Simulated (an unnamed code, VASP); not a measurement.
## Two plane-wave programs on PdSeO

```
Pd O Se
1.0
     3.37910    0.00000    0.00000
    -1.68955    2.92639    0.00000
     0.00000    0.00000   29.35268
Pd O Se
1 1 1
Direct
  0.00000 0.00000 0.31164
  0.33333 0.66667 0.34342
  0.66667 0.33333 0.26478
```

Alike in both runs: task single point; functional PBE; k mesh 12 × 12 × 1; occupations fermi-dirac, width 0.02 eV; no spin polarisation.

|  | VASP | unnamed code |
| --- | --- | --- |
| version | VASP 6.6.1 | unnamed code |
| potentials or method | VASP PAW PBE potentials, release 64 (Pd, O, Se) | plane waves, PAW |
| plane-wave cutoff (eV) | 520 | 420 |
| valence electrons in the cell | 22 | 40 |

VASP gave:

| Item | Value |
| --- | --- |
| rms of the force components (eV/Å) | 0.131 |

**Question.** Estimate the unnamed code's values.

**Answer.** rms of the force components (eV/Å): 0.127.

Atom by atom the forces differ by 0.011 eV/Å (rms over components). VASP's potentials hold 22 valence electrons a cell and the unnamed code's 40, so a difference there can come from the potentials and not from the codes.

Cost of the runs:

- unnamed code: 9.1 s of wall time on 4 threads of an Arm Neoverse N1, started by `dft run input.yaml --threads 4 --pin off --max-ram 5529MiB --backend cpu --events-out ev --progress --plain --runs-dir out`.

Each time is that of a single run on a shared host, so it is rough. A time includes anything else that the run computed. The unnamed code was a development build.
